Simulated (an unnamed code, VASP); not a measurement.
# One calculation of RbYSc, two programs

```xyz
6
Lattice="4.6326 0.0000 0.0000 0.0000 4.6326 0.0000 0.0000 0.0000 12.9928" Properties=species:S:1:pos:R:3 pbc="T T T"
Rb    2.3163    0.0000    8.2850
Rb    0.0000    2.3163    4.7078
Y     0.0000    0.0000    0.0000
Y     2.3163    2.3163    0.0000
Sc    0.0000    2.3163   10.6029
Sc    2.3163    0.0000    2.3898
```

Change from the starting cell: species swapped into the SbBrO type (P4/nmm, No. 129).

Alike in both runs: functional PBE; k mesh 8 × 8 × 4; occupations gaussian, width 0.1 eV; no spin polarisation.

The unnamed code relaxed the structure, and its values are those at the end. VASP's run is a single point on that final structure, the one shown.

|  | VASP | unnamed code |
| --- | --- | --- |
| version | VASP 6.6.1 | unnamed code |
| potentials or method | VASP PAW PBE potentials, release 64 (Rb_sv, Y_sv, Sc_sv) | scalar-relativistic, plane waves, PAW |
| plane-wave cutoff (eV) | 500 | 420 |
| valence electrons in the cell | 62 | 62 |

VASP gave:

| Quantity | Value |
| --- | --- |
| gap on the k mesh at the Fermi level (eV) | none |
| pressure (GPa) | 0.0 |
| rms of the force components (eV/Å) | 0.004 |

Task: What did the unnamed code give for the same quantities?

Result: gap on the k mesh at the Fermi level (eV): none; pressure (GPa): 0.0; rms of the force components (eV/Å): 0.001.

A gap of «none» marks a metal or a gap that the smearing closes. The functional is the same, so the differences come from potentials, cutoffs and numerics.

Run times:

|  | unnamed code | VASP |
| --- | --- | --- |
| wall time | 136 s | not given |
| run on | 1 thread | 4 cores (one MPI rank each) |
| processor | Arm Neoverse V1 | Intel Xeon 6975P-C (Granite Rapids) |
| launch command | `dft run input.yaml --threads 1 --pin off --max-ram 2560MiB --backend cpu --events-out ev --progress --plain --runs-dir out` | `mpirun -np 4 vasp_std > vasp.out` |

Each run was timed once on a host shared with other jobs, which can slow it. The unnamed code's time covers its whole relaxation, of 4 steps. The unnamed code was a development build.
